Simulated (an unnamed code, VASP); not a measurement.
**Two plane-wave programs on Cd15SnS16**

```
Sn Cd S
1.0
     8.30000    0.00000    0.00000
    -4.15000    7.18801    0.00000
     0.00000    0.00000   13.47400
Sn Cd S
1 15 16
Direct
  0.16667 0.33333 0.00000
  0.16667 0.33333 0.50000
  0.16667 0.83333 0.00000
  0.16667 0.83333 0.50000
  0.66667 0.33333 0.00000
  0.66667 0.33333 0.50000
  0.66667 0.83333 0.00000
  0.66667 0.83333 0.50000
  0.33333 0.16667 0.25000
  0.33333 0.16667 0.75000
  0.33333 0.66667 0.25000
  0.33333 0.66667 0.75000
  0.83333 0.16667 0.25000
  0.83333 0.16667 0.75000
  0.83333 0.66667 0.25000
  0.83333 0.66667 0.75000
  0.16667 0.33333 0.18750
  0.16667 0.33333 0.68750
  0.16667 0.83333 0.18750
  0.16667 0.83333 0.68750
  0.66667 0.33333 0.18750
  0.66667 0.33333 0.68750
  0.66667 0.83333 0.18750
  0.66667 0.83333 0.68750
  0.33333 0.16667 0.43750
  0.33333 0.16667 0.93750
  0.33333 0.66667 0.43750
  0.33333 0.66667 0.93750
  0.83333 0.16667 0.43750
  0.83333 0.16667 0.93750
  0.83333 0.66667 0.43750
  0.83333 0.66667 0.93750
```

Alike in both runs: task electric field gradients; functional revPBE; k mesh 4 × 4 × 3; occupations fermi-dirac, width 0.01 eV; no spin polarisation.

|  | VASP | unnamed code |
| --- | --- | --- |
| version | VASP 6.6.1 | unnamed code |
| potentials or method | VASP PAW PBE potentials, release 64 (Sn_d, Cd, S) | plane-wave PAW, scalar-relativistic |
| plane-wave cutoff (eV) | 520 | 420 |
| valence electrons in the cell | 290 | 410 |

|  | VASP | unnamed code | unnamed code less VASP |
| --- | --- | --- | --- |
| pressure (GPa) | 5.3 | 5.0 | -0.32 |
| traceless stress, the component that is largest in VASP (GPa) | 0.45 | 0.44 | -0.016 |
| rms of the force components (eV/Å) | 0.257 | 0.263 | +0.0058 |
| size of Vzz on the site where it differs most (V/Å²) | 7.9 | 9.6 | +1.72 |

VASP's potentials were made for PBE, not for revPBE. Atom by atom the forces differ by 0.006 eV/Å (rms over components). With one functional, cell and mesh, what is left measures potentials, basis and numerics. VASP's potentials hold 290 valence electrons a cell and the unnamed code's 410, so a difference there can come from the potentials and not from the codes.

Run times:

|  | VASP | unnamed code |
| --- | --- | --- |
| wall time | not given | 127 s |
| run on | 1 MPI rank | 4 threads |
| processor | Intel Xeon 8481C | Arm Neoverse V1 |
| GPUs | 1 NVIDIA H100 GPU | none |
| launch command | `mpirun -np 1 vasp_std > vasp.out` | `dft run input.yaml --threads 4 --pin off --max-ram 8192MiB --backend cpu --events-out ev --progress --plain --runs-dir out` |

Each time is that of a single run on a shared host, so it is rough. A time includes anything else that the run computed. The unnamed code was a development build.
